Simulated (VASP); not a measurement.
# TmI4 (P6/mmm) in VASP: a series of runs

Runs on TmI4. Level: PBE. Tasks: single point.

Program: VASP 6.6.1. These are calculated values, not measurements. Logs are shortened: lines on timing, memory, paths and dates and some standing lists are left out, and cuts for length are marked.

### Step 1. The cell of the first run

The structure is hexagonal, space group P6/mmm (No. 191). The conventional cell has a = 6.721 Å, b = 6.721 Å, c = 5.887 Å, α = 90.00°, β = 90.00°, γ = 120.00°. Tm (site symmetry 6/mmm) has 8 I at 2.94 to 3.36 Å within 3.9 Å. I (site symmetry mmm) has 8 I at 3.36 to 4.47 Å and 2 Tm at 3.36 Å within 4.5 Å. I (site symmetry 6/mmm) has 2 Tm at 2.94 Å within 3.9 Å.

The cell was generated, and may not be a known phase.

### Step 2. Single point, PBE

Input file INCAR:

```
SYSTEM = TmI4
ALGO = Normal
EDIFF = 1E-6
ENCUT = 500
GGA = PE
GGA_COMPAT = .False.
ISIF = 2
ISMEAR = 0
LASPH = .True.
LCHARG = .False.
LMAXMIX = 6
LREAL = .False.
LWAVE = .False.
NBANDS = 26
NELM = 200
PREC = Accurate
SIGMA = 0.2
```

Input file KPOINTS:

```
k-points
0
Gamma
  3 3 2
  0 0 0
```

Input file POSCAR:

```
TmI4
1.0
    6.7212164866      0.0000000000      0.0000000000
   -3.3606082433      5.8207442217      0.0000000000
    0.0000000000      0.0000000000      5.8871699664
Tm I
1 4
Direct
    0.0000000000      0.0000000000      0.0000000000
    0.5000000000      0.0000000000      0.0000000000
    0.0000000000      0.5000000000      0.0000000000
    0.5000000000      0.5000000000      0.0000000000
    0.0000000000      0.0000000000      0.5000000000
```

Potentials or basis: VASP PAW PBE potentials, release 64 (Tm_3, I), 4f in core.

Started as:

```console
cat potpaw_PBE.64/Tm_3/POTCAR potpaw_PBE.64/I/POTCAR > POTCAR
mpirun -np 1 vasp_std > vasp.out
```

OUTCAR:

```text
SYSTEM = TmI4
   EDIFF = 1E-6
   ENCUT = 500
   GGA = PE
   ISIF = 2
   ISMEAR = 0
   LASPH = .True.
   LREAL = .False.
   NELM = 200
   PREC = Accurate

 ion  position               nearest neighbor table
   1  0.000  0.000  0.000-   5 2.94   5 2.94   3 3.36   4 3.36   3 3.36   4 3.36   2 3.36   2 3.36

   2  0.500  0.000  0.000-   3 3.36   4 3.36   4 3.36   3 3.36   1 3.36   1 3.36
   3  0.000  0.500  0.000-   1 3.36   2 3.36   1 3.36   2 3.36   4 3.36   4 3.36
   4  0.500  0.500  0.000-   1 3.36   2 3.36   2 3.36   1 3.36   3 3.36   3 3.36
   5  0.000  0.000  0.500-   1 2.94   1 2.94

  LATTYP: Found a hexagonal cell.
 ALAT       =     6.7212164866
 C/A-ratio  =     0.8759083982

  Lattice vectors:

 A1 = (   6.7212164866,   0.0000000000,   0.0000000000)
 A2 = (  -3.3606082433,   5.8207442217,   0.0000000000)
 A3 = (   0.0000000000,   0.0000000000,   5.8871699664)

Analysis of symmetry for initial positions (statically):
=====================================================================
 Subroutine PRICEL returns:
 Original cell was already a primitive cell.

 Routine SETGRP: Setting up the symmetry group for a
 hexagonal supercell.

 Subroutine GETGRP returns: Found 24 space group operations
 (whereof 24 operations were pure point group operations)
 out of a pool of 24 trial point group operations.

The static configuration has the point symmetry D_6h.

Analysis of symmetry for dynamics (positions and initial velocities):
=====================================================================
 Subroutine PRICEL returns:
 Original cell was already a primitive cell.

 Routine SETGRP: Setting up the symmetry group for a
 hexagonal supercell.

 Subroutine GETGRP returns: Found 24 space group operations
 (whereof 24 operations were pure point group operations)
 out of a pool of 24 trial point group operations.

The dynamic configuration has the point symmetry D_6h.

 Subroutine INISYM returns: Found 24 space group operations
 (whereof 24 operations are pure point group operations),
 and found     1 'primitive' translations

----------------------------------------------------------------------------------------

                                     Primitive cell

  volume of cell :     230.3207

  direct lattice vectors                    reciprocal lattice vectors
     6.721216487  0.000000000  0.000000000     0.148782590  0.085899669  0.000000000
    -3.360608243  5.820744222  0.000000000     0.000000000  0.171799337  0.000000000
     0.000000000  0.000000000  5.887169966     0.000000000  0.000000000  0.169860902

  length of vectors
     6.721216487  6.721216487  5.887169966     0.171799337  0.171799337  0.169860902

  position of ions in fractional coordinates (direct lattice)
     0.000000000  0.000000000  0.000000000
     0.500000000  0.000000000  0.000000000
     0.000000000  0.500000000  0.000000000
     0.500000000  0.500000000  0.000000000
     0.000000000  0.000000000  0.500000000

  ion indices of the primitive-cell ions
   primitive index   ion index
                 1           1
                 2           2
                 3           3
                 4           4
                 5           5

----------------------------------------------------------------------------------------

 KPOINTS: k-points

Automatic generation of k-mesh.
 Grid dimensions read from file:
 generate k-points for:    3    3    2

 Generating k-lattice:

  Cartesian coordinates                     Fractional coordinates (reciprocal lattice)
     0.049594197  0.028633223  0.000000000     0.333333333  0.000000000  0.000000000
     0.000000000  0.057266446  0.000000000     0.000000000  0.333333333  0.000000000
     0.000000000  0.000000000  0.084930451     0.000000000  0.000000000  0.500000000

  Length of vectors
     0.057266446  0.057266446  0.084930451

  Shift w.r.t. Gamma in fractional coordinates (k-lattice)
     0.000000000  0.000000000  0.000000000

 Subroutine IBZKPT returns following result:
 ===========================================

 Found      6 irreducible k-points:

 Following reciprocal coordinates:
            Coordinates               Weight
  0.000000  0.000000  0.000000      1.000000
  0.333333  0.000000  0.000000      6.000000
  0.333333  0.333333  0.000000      2.000000
  0.000000  0.000000  0.500000      1.000000
  0.333333  0.000000  0.500000      6.000000
  0.333333  0.333333  0.500000      2.000000
   k-points           NKPTS =      6   k-points in BZ     NKDIM =      6   number of bands    NBANDS=     26
   number of dos      NEDOS =    301   number of ions     NIONS =      5
   total plane-waves  NPLWV = 120000
   dimension x,y,z NGX =    50 NGY =   50 NGZ =   48
   dimension x,y,z NGXF=   100 NGYF=  100 NGZF=   96
   ions per type =               1   4
   NGX,Y,Z   is equivalent  to a cutoff of  12.37, 12.37, 13.55 a.u.
   NGXF,Y,Z  is equivalent  to a cutoff of  24.73, 24.73, 27.11 a.u.
 SYSTEM =  TmI4
   PREC   = accura    normal or accurate (medium, high low for compatibility)
   ISTART =      0    job   : 0-new  1-cont  2-samecut
   ICHARG =      2    charge: 1-file 2-atom 10-const
   ISPIN  =      1    spin polarized calculation?
   LNONCOLLINEAR =      F non collinear calculations
   LSORBIT =      F    spin-orbit coupling
   LASPH  =      T    aspherical Exc in radial PAW
   ENCUT  =  500.0 eV  36.75 Ry    6.06 a.u.  12.25 12.25 10.73*2*pi/ulx,y,z
   NELM   =    200;   NELMIN=  2; NELMDL= -5     # of ELM steps
   EDIFF  = 0.1E-05   stopping-criterion for ELM
   LREAL  =      F    real-space projection
   EDIFFG = 0.1E-04   stopping-criterion for IOM
   NSW    =      0    number of steps for IOM
   IBRION =     -1    ionic relax: 0-MD 1-quasi-New 2-CG
   NFREE  =      0    steps in history (QN), initial steepest desc. (CG)
   ISIF   =      2    stress and relaxation
   ISYM   =      2    0-nonsym 1-usesym 2-fastsym
   POTIM  = 0.5000    time-step for ionic-motion
   TEBEG  =    0.0;   TEEND  =   0.0 temperature during run
   PSTRESS=    0.0 pullay stress
   NELECT =      37.0000    total number of electrons
   NUPDOWN=      -1.0000    fix difference up-down
   EMIN   =  10.00;   EMAX   =-10.00  energy-range for DOS
   EFERMI =   0.00;   METHOD = LEGACY
   ISMEAR =     0;   SIGMA  =   0.20  broadening in eV -4-tet -1-fermi 0-gaus
   EFERMI_NEDOS =   21; number of points for ismear=-14 and -15
   IALGO  =     38    algorithm
   IMIX   =      4    mixing-type and parameters
     AMIX     =   0.40;   BMIX     =  1.00
     AMIX_MAG =   1.60;   BMIX_MAG =  1.00
  volume/ion in A,a.u.               =      46.06       310.86
  Fermi-wavevector in a.u.,A,eV,Ry     =   0.889948  1.681757 10.775905  0.792007
  Thomas-Fermi vector in A             =   2.011574
   LORBIT       =      0    0 simple, 1 ext, 2 COOP (PROOUT), +10 PAW based schemes
   GGA     = PE    functional components
   LHFCALC =     F    Hartree Fock is set to
   AEXX    =    0.0000 exact exchange contribution
   IVDW    =     0    specifies the selected vdW correction
   LEPSILON=     F    determine dielectric tensor
   LRPA    =     F    only Hartree local field effects (RPA)
 non-spin polarized calculation
 Gauss-broadening in eV      SIGMA  =   0.20
  energy-cutoff  :      500.00
  volume of cell :      230.32
 maximum number of plane-waves:      5880
 NGX is ok and might be reduce to    50
   NGX = 25   NGY = 25   NGZ = 21

 number of electron      36.9999995 magnetization

 Free energy of the ion-electron system (eV)
  ---------------------------------------------------
  ext. energy  EPLUGINS =         0.00000000
  ---------------------------------------------------
  free energy    TOTEN  =       -13.70401441 eV

  energy without entropy =      -13.61734637  energy(sigma->0) =      -13.66068039

 E-fermi :   2.7621     XC(G=0):  -7.4441

 val. band max:        2.7611804549   @ k =   0.3333   0.0000   0.5000
 cond. band min:       2.7645018049   @ k =   0.3333   0.0000   0.0000
 fundamental gap:      0.0033213500
 Fermi energy:         2.7620602042

 k-point     1 :       0.0000    0.0000    0.0000
  band No.  band energies     occupation
      1     -25.0771      2.00000
      2     -25.0133      2.00000
      3     -25.0133      2.00000
      4     -11.2505      2.00000
      5     -10.6857      2.00000
      6      -9.6647      2.00000
[... 18 lines left out ...]
     25       4.2158      0.00000
     26       5.9527      0.00000

 k-point     2 :       0.3333    0.0000    0.0000
  band No.  band energies     occupation
      1     -25.0771      2.00000
      2     -25.0136      2.00000
      3     -25.0134      2.00000
      4     -10.9733      2.00000
      5     -10.6928      2.00000
      6     -10.0716      2.00000
[... 18 lines left out ...]
     25       5.4809      0.00000
     26       6.6280      0.00000

 k-point     3 :       0.3333    0.3333    0.0000
  band No.  band energies     occupation
      1     -25.0771      2.00000
      2     -25.0136      2.00000
      3     -25.0136      2.00000
      4     -10.7658      2.00000
      5     -10.5056      2.00000
      6     -10.5056      2.00000
[... 18 lines left out ...]
     25       6.1014      0.00000
     26       7.4700      0.00000

 k-point     4 :       0.0000    0.0000    0.5000
  band No.  band energies     occupation
      1     -25.0795      2.00000
      2     -25.0131      2.00000
      3     -25.0131      2.00000
      4     -11.1901      2.00000
      5     -10.5452      2.00000
      6      -9.6610      2.00000
[... 18 lines left out ...]
     25       7.1216      0.00000
     26       7.9595      0.00000

 k-point     5 :       0.3333    0.0000    0.5000
  band No.  band energies     occupation
      1     -25.0795      2.00000
      2     -25.0134      2.00000
      3     -25.0131      2.00000
      4     -10.9060      2.00000
      5     -10.5433      2.00000
      6     -10.0753      2.00000
[... 18 lines left out ...]
     25       7.0727      0.00000
     26       7.5629      0.00000

 k-point     6 :       0.3333    0.3333    0.5000
  band No.  band energies     occupation
      1     -25.0795      2.00000
      2     -25.0134      2.00000
      3     -25.0134      2.00000
      4     -10.5424      2.00000
      5     -10.5000      2.00000
      6     -10.5000      2.00000
[... 18 lines left out ...]
     25       6.9964      0.00000
     26       7.4810      0.00000

------------------------ aborting loop because EDIFF is reached ----------------------------------------

  FORCE on cell =-STRESS in cart. coord.  units (eV):
  Direction    XX          YY          ZZ          XY          YZ          ZX
  --------------------------------------------------------------------------------------
  -------------------------------------------------------------------------------------
  Total        1.1988791      1.1988791      0.6536252      0.0000000      0.0000000      0.0000000
  in kB        8.3397492      8.3397492      4.5468056      0.0000000      0.0000000      0.0000000
  external PRESSURE =       7.0754347 kB  Pullay stress =       0.0000000 kB

 VOLUME and BASIS-vectors are now :
 -----------------------------------------------------------------------------
  energy-cutoff  :      500.00
  volume of cell :      230.32
      direct lattice vectors                 reciprocal lattice vectors
     6.721216487  0.000000000  0.000000000     0.148782590  0.085899669  0.000000000
    -3.360608243  5.820744222  0.000000000     0.000000000  0.171799337  0.000000000
     0.000000000  0.000000000  5.887169966     0.000000000  0.000000000  0.169860902

 POSITION                                       TOTAL-FORCE (eV/Angst)
 -----------------------------------------------------------------------------------
      0.00000      0.00000      0.00000         0.000000      0.000000      0.000000
      3.36061      0.00000      0.00000         0.000000      0.000000      0.000000
     -1.68030      2.91037      0.00000         0.000000      0.000000      0.000000
      1.68030      2.91037      0.00000        -0.000000      0.000000      0.000000
      0.00000      0.00000      2.94358         0.000000      0.000000      0.000000
 -----------------------------------------------------------------------------------
    total drift:                               -0.000000      0.000000     -0.000000

  FREE ENERGIE OF THE ION-ELECTRON SYSTEM (eV)
  ---------------------------------------------------
  free  energy   TOTEN  =       -13.7040144132 eV

  energy  without entropy=      -13.6173463724  energy(sigma->0) =      -13.66068039
```

Wall time 34 s (1 thread of AMD EPYC 9R45 (Zen 5), shared host); peak memory 0.3 GiB.

Results:

| Quantity | Value |
| --- | --- |
| Free energy | -13.7040 eV |
| Pressure | 0.7 GPa |
| Band gap on the k mesh | zero (an odd number of electrons rules out a gap without spin polarisation) |

Levels at points of the mesh, in eV from the Fermi level:
| k point | band 14 | band 15 | band 16 | band 17 | band 18 | band 19 | band 20 | band 21 | band 22 | band 23 |
| --- | --- | --- | --- | --- | --- | --- | --- | --- | --- | --- |
| (0.00, 0.00, 0.00) | -2.74 | -1.92 | -1.92 | -1.07 | -0.12 | 0.32 | 0.32 | 0.32 | 0.32 | 0.99 |
| (0.00, 0.00, 0.50) | -3.33 | -2.04 | -2.04 | -1.07 | 0.15 | 0.30 | 0.30 | 1.01 | 1.01 | 1.76 |

Caveat: the k points lie up to 0.53 Å⁻¹ apart, too coarse for converged energies and pressures of a metal; spin-orbit coupling is left out, which moves the levels of the heavy elements; the 4f electrons are frozen in the core, so they carry no moment and show no levels; an odd number of electrons without spin polarisation forces a metal; a magnetic or distorted state may lie lower; the run has no spin polarisation. Spin polarisation is off, so any magnetic state and its effect on volume and gap are missing.

### Step 3. Single point, PBE

This run uses another cell than the first one, of 46.86 Å³/atom.

Input file INCAR:

```
PREC     = Accurate       # precision mode
ENCUT    = 500            # plane-wave cutoff, eV
EDIFF    = 1E-6           # SCF threshold, eV
ISMEAR   = 0              # smearing method
SIGMA    = 0.2            # smearing width, eV
LREAL    = F              # projectors in reciprocal space
LASPH    = T              # aspherical terms in the spheres
NELM     = 200            # most SCF steps
ALGO     = Normal         # electronic algorithm
ISIF     = 2              # what is computed and relaxed
LWAVE    = F              # write WAVECAR
LCHARG   = F              # write CHGCAR
GGA      = PE             # functional
NBANDS   = 26             # bands
GGA_COMPAT= F            
LMAXMIX  = 6              # l up to which the mixer works
```

Input file KPOINTS:

```
Automatic mesh
0
Gamma
  3 3 3
```

Input file POSCAR:

```
TmI4
1.0
    6.7900623962      0.0000000000      0.0000000000
   -3.3950311981      5.8803665284      0.0000000000
    0.0000000000      0.0000000000      5.8677989663
Tm I
1 4
Direct
    0.0000000000      0.0000000000      0.5000000000
    0.5000000000      0.0000000000      0.5000000000
    0.0000000000      0.5000000000      0.5000000000
    0.5000000000      0.5000000000      0.5000000000
    0.0000000000      0.0000000000      0.0000000000
```

Potentials or basis: VASP PAW PBE potentials, release 64 (Tm_3, I), 4f in core.

Started as:

```console
cat potpaw_PBE.64/Tm_3/POTCAR potpaw_PBE.64/I/POTCAR > POTCAR
mpirun -np 1 vasp_std > vasp.out
```

Run time: 34 s. Hardware: 1 thread of AMD EPYC 9R45 (Zen 5), shared host; peak memory 0.3 GiB.

Results (log left out):

```
Free energy            : -13.7981 eV
Pressure               : 0.1 GPa
Band gap on the k mesh : zero (an odd number of electrons rules out a gap without spin polarisation)
```

Levels at points of the mesh, in eV from the Fermi level:
```
           k point  band 16  band 17  band 18  band 19  band 20  band 21  band 22  band 23
(0.00, 0.00, 0.00)    -1.83    -1.05    -0.10     0.29     0.29     0.35     0.35     1.00
```

Caveat: spin-orbit coupling is left out, which moves the levels of the heavy elements; the 4f electrons are frozen in the core, so they carry no moment and show no levels; an odd number of electrons without spin polarisation forces a metal; a magnetic or distorted state may lie lower; the run has no spin polarisation. Spin polarisation is off, so any magnetic state and its effect on volume and gap are missing.

### Step 4. Single point, PBE

This run uses another cell than the first one, of 52.59 Å³/atom.

Input file INCAR:

```
ALGO     = Normal         # electronic algorithm
EDIFF    = 1E-6           # SCF threshold, eV
ENCUT    = 500            # plane-wave cutoff, eV
GGA      = PE             # functional
GGA_COMPAT= F            
ISIF     = 2              # what is computed and relaxed
ISMEAR   = 0              # smearing method
LASPH    = T              # aspherical terms in the spheres
LCHARG   = F              # write CHGCAR
LMAXMIX  = 6              # l up to which the mixer works
LREAL    = F              # projectors in reciprocal space
LWAVE    = F              # write WAVECAR
NBANDS   = 26             # bands
NELM     = 200            # most SCF steps
PREC     = Accurate       # precision mode
SIGMA    = 0.2            # smearing width, eV
```

Input file KPOINTS:

```
k-points
0
Gamma
  3 3 2
```

Input file POSCAR:

```
TmI4
1.0
    7.3420690800     -0.0000000037      0.0000000000
   -3.6710345368      6.3584183415      0.0000000000
    0.0000000000      0.0000000000      5.6321432540
Tm I
1 4
Direct
    0.0000000000      0.0000000000      0.5000000000
    0.4999989851      0.0000000000      0.0000000000
    0.0000000000      0.4999989851      0.0000000000
    0.5000010149      0.5000010149      0.0000000000
    0.0000000000      0.0000000000      0.0000000000
```

Started as:

```console
cat potpaw_PBE.64/Tm_3/POTCAR potpaw_PBE.64/I/POTCAR > POTCAR
mpirun -np 1 vasp_std > vasp.out
```

It took 50 s on 1 thread of AMD EPYC 9R45 (Zen 5), shared host; peak memory 0.31 GiB.

The run converged. Its results:

```
Free energy            : -9.6617 eV
Pressure               : 0.2 GPa
Band gap on the k mesh : zero (an odd number of electrons rules out a gap without spin polarisation)
```

Levels at points of the mesh, in eV from the Fermi level:
```csv
k point,band 14,band 15,band 16,band 17,band 18,band 19,band 20,band 21,band 22,band 23
"(0.00, 0.00, 0.00)",-1.24,-1.00,-1.00,-0.44,-0.40,0.21,0.21,0.52,0.52,0.80
"(0.00, 0.00, 0.50)",-1.54,-1.21,-1.21,-0.42,0.45,0.46,0.46,1.06,1.06,2.01
```

Caveat: the k points lie up to 0.56 Å⁻¹ apart, too coarse for converged energies and pressures of a metal; spin-orbit coupling is left out, which moves the levels of the heavy elements; this functional lacks dispersion, which binds layers or chains, so the pressure and a relaxed spacing across them are unreliable; the 4f electrons are frozen in the core, so they carry no moment and show no levels; an odd number of electrons without spin polarisation forces a metal; a magnetic or distorted state may lie lower; the run has no spin polarisation.

### Step 5. The runs side by side

```csv
cell,k mesh,gap on the mesh (eV),pressure (GPa)
"a = 6.721, b = 6.721, c = 5.887 Å, angles 90.0, 90.0, 120.0°, 5 atoms, atomic positions A",3 × 3 × 2,none,0.7
"a = 6.790, b = 6.790, c = 5.868 Å, angles 90.0, 90.0, 120.0°, 5 atoms, atomic positions A",3 × 3 × 3,none,0.1
"a = 7.342, b = 7.342, c = 5.632 Å, angles 90.0, 90.0, 120.0°, 5 atoms, atomic positions B",3 × 3 × 2,none,0.2
```

Alike in all rows: task single point; level PBE; potentials or basis VASP PAW PBE potentials, release 64 (Tm_3, I), 4f in core; no spin polarisation; cutoff (eV) 500; smearing gaussian 0.2 eV.

Caveats: some runs use coarse meshes; spin-orbit coupling is left out, which moves the levels of the heavy elements; the 4f electrons are frozen in the core, so they carry no moment and show no levels; an odd number of electrons without spin polarisation forces a metal; a magnetic or distorted state may lie lower; the run has no spin polarisation; this functional lacks dispersion, which binds layers or chains, so the pressure and a relaxed spacing across them are unreliable (at least some runs).

Total energies depend on the potentials used, so only differences within one code and one set of settings carry meaning.

The gap in the log of VASP goes by the Fermi energy; the results here count the filled bands.